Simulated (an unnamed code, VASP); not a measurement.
## Zr3Si: VASP beside the unnamed code

INCAR

```
ALGO = Normal
EDIFF = 1E-6
EDIFFG = -0.04
ENCUT = 600
GGA = PE
IBRION = 2
ISIF = 3
ISMEAR = 0
LASPH = T
LCHARG = F
LREAL = F
LWAVE = F
NELM = 80
NSW = 90
PREC = Accurate
SIGMA = 0.1
```

The input KPOINTS:

```
k-points
0
Gamma
  6 6 6
```

File POSCAR:

```
Zr3Si
1.0
    2.5304098200      1.4609327900      2.9638950200
   -2.5304098200      1.4609327900      2.9638950200
    0.0000000000     -2.9218655800      2.9638950200
Zr Si
3 1
Direct
    0.5000000000      0.5000000000      0.0000000000
    0.0000000000      0.5000000000      0.5000000000
    0.5000000000      0.0000000000      0.5000000000
    0.0000000000      0.0000000000      0.0000000000
```

Input for the unnamed code:

```yaml
crystal:
  lattice:
    - [2.53040982, 1.46093279, 2.96389502]
    - [-2.53040982, 1.46093279, 2.96389502]
    - [0.0, -2.92186558, 2.96389502]
  atoms:
    - { symbol: Zr, position: [0.5, 0.5, 0.0] }
    - { symbol: Zr, position: [0.0, 0.5, 0.5] }
    - { symbol: Zr, position: [0.5, 0.0, 0.5] }
    - { symbol: Si, position: [0.0, 0.0, 0.0] }
basis:
  ecutwfc: 420
kpoints:
  mp_grid: { grid: [6, 6, 6] }
hamiltonian:
  xc: pbe
scf:
  occupations: { method: gaussian, width: 0.1 }
  lower_state_search: "off"
output:
  forces: true
  stress: true
  eigenvalues: true
relax:
  adjacent_minimum: "off"
  f_tol: 0.04
  max_steps: 70
  cell: { stress_tol: 0.4 }
```

Alike in both runs: task relaxation of cell and atoms; functional PBE; k mesh 6 × 6 × 6; occupations gaussian, width 0.1 eV; no spin polarisation.

```csv
,VASP,unnamed code
version,VASP 6.6.1,unnamed code
potentials or method,"VASP PAW PBE potentials, release 64 (Zr_sv, Si), cutoff 600 eV","scalar-relativistic, plane waves, PAW"
valence electrons in the cell,40,40
```

|  | VASP | unnamed code | unnamed code less VASP |
| --- | --- | --- | --- |
| gap on the k mesh at the Fermi level, each at its own relaxed structure (eV) | none | none | - |
| relaxed volume (Å³/atom) | 19.97 | 19.96 | -0.011 |
| relaxed cell length with the largest relative difference (Å) | 4.306 | 4.306 | -0.0008 |

A gap of «none» marks a metal or a gap that the smearing closes.

Noted on VASP's run: the volume moved by over 15 %.

Cost of the runs:

|  | VASP | unnamed code |
| --- | --- | --- |
| wall time | not given | 62 s |
| run on | 1 core | 1 thread |
| processor | Intel Xeon 6975P-C (Granite Rapids) | Intel Xeon at 2.5 GHz (Skylake/Cascade Lake) |
| launch command | `mpirun -np 1 vasp_std > vasp.out` | `dft run input.yaml --threads 1 --pin off --max-ram 2560MiB --backend cpu --events-out ev --progress --plain --runs-dir out` |

Each run was timed once on a shared host, so it is rough. The unnamed code's time covers its whole relaxation, of 10 steps. The unnamed code was a development build. These times show the scale of the cost.
